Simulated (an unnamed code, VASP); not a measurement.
## One calculation of Nb, two programs

```
CELL_PARAMETERS angstrom
2.86751 0.00000 0.00000
-0.95584 2.70351 0.00000
0.00000 0.00000 26.70656
ATOMIC_POSITIONS crystal
Nb 0.50000 0.50000 0.28497
Nb 0.00000 0.00000 0.36884
Nb 0.50000 0.50000 0.45666
Nb 0.00000 0.00000 0.54334
Nb 0.50000 0.50000 0.63116
Nb 0.00000 0.00000 0.71503
```

Alike in both runs: functional PBE; k mesh 13 × 13 × 1; occupations gaussian, width 0.1 eV; no spin polarisation.

The unnamed code relaxed the structure, and its values are those at the end. VASP's run is a single point on that final structure, the one shown.

|  | VASP | unnamed code |
| --- | --- | --- |
| version | VASP 6.6.1 | unnamed code |
| potentials or method | VASP PAW PBE potentials, release 64 (Nb_sv) | scalar-relativistic, plane waves, PAW |
| plane-wave cutoff (eV) | 400 | 420 |
| valence electrons in the cell | 78 | 78 |

```csv
,VASP,unnamed code,unnamed code less VASP
gap on the k mesh at the Fermi level (eV),none,none,-
"work function, face that differs most (eV)",4.52,4.51,-0.004
```

A gap of «none» marks a metal or a gap that the smearing closes. The unnamed code's warnings: vacuum density over bound, xc potential rough in thin density.

How long it took:

- unnamed code: 7.8 min of wall time on 1 thread of an Intel Xeon at 2.5 GHz (Skylake/Cascade Lake), started by `dft run input.yaml --threads 1 --pin off --max-ram 2560MiB --backend cpu --events-out ev --progress --plain --runs-dir out`.

Each time is that of a single run on a host shared with other jobs, which can slow it. The unnamed code's time covers its whole relaxation, of 5 steps. The unnamed code was a development build. These times show the scale of the cost.
